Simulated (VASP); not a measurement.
A run of VASP 6.6.1 is set up as follows.

File INCAR:

```
PREC = Accurate ; ENCUT = 520
EDIFF = 1E-6 ; ISMEAR = 1
SIGMA = 0.1 ; LREAL = Auto
LASPH = T ; NELM = 120
ALGO = Normal ; ISIF = 2
LWAVE = F ; LCHARG = F
GGA = PE ; NBANDS = 159
GGA_COMPAT = F
```

The input KPOINTS:

```
Automatic mesh
0
Gamma
  2 2 2
```

POSCAR

```
Ti16GeN14
1.0
   -4.2465873400      4.2465873400      4.2465873400
    4.2465873400     -4.2465873400      4.2465873400
    4.2465873400      4.2465873400     -4.2465873400
Ti N Ge
16 14 1
Direct
    0.0164612000      0.0446386200      0.0406025400
   -0.0188554800      0.2441913200      0.7365873200
    0.0226601600      0.4668241300      0.4629382300
   -0.0192937900      0.7402656800      0.2394767900
    0.2353116700     -0.0158165300      0.7576507900
    0.2332084500      0.2017680300      0.5251332900
    0.2314299500      0.5274142000      0.1981423100
    0.2341046600      0.7603880400     -0.0192260800
    0.4888579300     -0.0071395800      0.4905795700
    0.5359062300      0.2535739800      0.2503406200
    0.4886579400      0.4949806800     -0.0089901100
    0.5307140300      0.7837271000      0.7805521200
    0.7401145600     -0.0130803700      0.2489446700
    0.7384394600      0.2510863300     -0.0168591300
    0.7496103700      0.5093019800      0.7453276600
    0.7509900200      0.7486326900      0.5073683800
   -0.0269450500     -0.0157529500      0.4881701500
   -0.0242406300      0.4939764500     -0.0187972200
   -0.0129704900      0.7446877400      0.7397932300
    0.2407625300     -0.0046967700      0.2475790300
    0.2403566200      0.2511063600     -0.0086178800
    0.2404567100      0.4907818000      0.7433331800
    0.2400595400      0.7469187800      0.4867903300
    0.4778908700     -0.0070552800     -0.0127278900
    0.4933676800      0.2419657700      0.7494973300
    0.4910507800      0.7530248900      0.2361596000
    0.7512181700      0.0066834300      0.7535937900
    0.7532361900      0.2506147000      0.4932709900
    0.7529461700      0.4971441900      0.2467895700
    0.7514024300      0.7576541500      0.0031043000
    0.4246777100      0.4641585300      0.4608627400
```

Potentials or basis: VASP PAW PBE potentials, release 64 (Ti_sv, N, Ge_d).

Launch:

```bash
$ cat potpaw_PBE.64/Ti_sv/POTCAR potpaw_PBE.64/N/POTCAR potpaw_PBE.64/Ge_d/POTCAR > POTCAR
$ mpirun -np 1 vasp_std > vasp.out
```

Estimate the largest force.

2.051 eV/Å.

What does it give for the band gap on the k mesh?

Zero (bands 138 and 139 overlap by 0.33 eV).

Forces in eV/Å, atoms in the order of the input:
```
Ti  -0.823 -0.086 -0.118
Ti  -0.018 -0.147 -0.324
Ti   0.976 -0.087 -0.131
Ti  -0.012 -0.282 -0.148
Ti  -0.050 -1.331  0.755
Ti  -0.100 -0.558  0.219
Ti  -0.080  0.331 -0.338
Ti  -0.059  0.636 -0.982
Ti   0.150  0.106  0.173
Ti  -1.183 -0.762 -0.743
Ti   0.085  0.104  0.173
Ti   1.175 -0.665 -0.642
Ti   0.136 -1.141 -0.562
Ti   0.124 -0.562 -0.812
Ti  -0.041  1.626 -0.725
Ti  -0.042 -0.969  1.597
N    0.009  1.436 -0.896
N    0.002 -1.049  1.091
N    0.205  0.156 -0.129
N    0.081  0.119  0.013
N    0.056  0.036  0.119
N   -0.028  0.112  0.121
N   -0.002  0.131  0.097
N   -0.171  1.598  1.274
N   -0.018  0.537  0.298
N   -0.028  0.468  0.447
N   -0.463  0.178 -0.097
N    0.301  0.024  0.051
N    0.304  0.085  0.011
N   -0.461 -0.095  0.131
Ge  -0.025  0.053  0.077
```

Caveat: the k points lie up to 0.52 Å⁻¹ apart.

Time and hardware: the PBE single point behind this (31 atoms in its input) needed 40 min on one MPI rank of AMD EPYC 7R13. The host was shared with other jobs.
